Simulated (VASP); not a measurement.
Runs of VASP 6.6.1 on HfH2. The structure is that of space group I4/mmm (No. 139), or close to it. The cells are those of the table. 

```csv
task,cell,gap on the mesh (eV),pressure (GPa)
electric field gradients,"a = 3.265 Å, angles 116.1, 116.1, 96.9°, 3 atoms",none,-5.7
electric field gradients,"a = 3.298 Å, angles 116.1, 116.1, 96.9°, 3 atoms",none,(a)
electric field gradients,"a = 3.220 Å, angles 116.1, 116.1, 96.9°, 3 atoms",none,0.8
single point,"a = 3.330 Å, angles 116.1, 116.1, 96.9°, 3 atoms",none,-13.3
electric field gradients,"a = 3.330 Å, angles 116.1, 116.1, 96.9°, 3 atoms",none,-13.3
```

Alike in all rows: level LDA; potentials or basis VASP PAW LDA potentials, release 64 (Hf_pv, H); no spin polarisation; k mesh 12 × 12 × 12; cutoff (eV) 520; smearing fermi-dirac 0.03 eV.

Question: Fill in the values left out.

Answer: (a) -9.8.

Caveats: spin-orbit coupling is left out, which moves the levels of the heavy elements; the cell stands under tension (at least some runs).

A k mesh can miss the band edges, and the runs leave out spin-orbit coupling on Hf.

A gap of «none» marks levels without a gap at the run's occupations.

Timing: 5 timed runs behind this (inputs of 3 atoms) took 18 to 37 s of wall time each (median 35 s), on one MPI rank of Intel Xeon Platinum 8488C (Sapphire Rapids). Among them: LDA single point, 36 s. Launch command: `mpirun -np 1 vasp_std > vasp.out`. The hosts were shared with other jobs, which can slow a run.
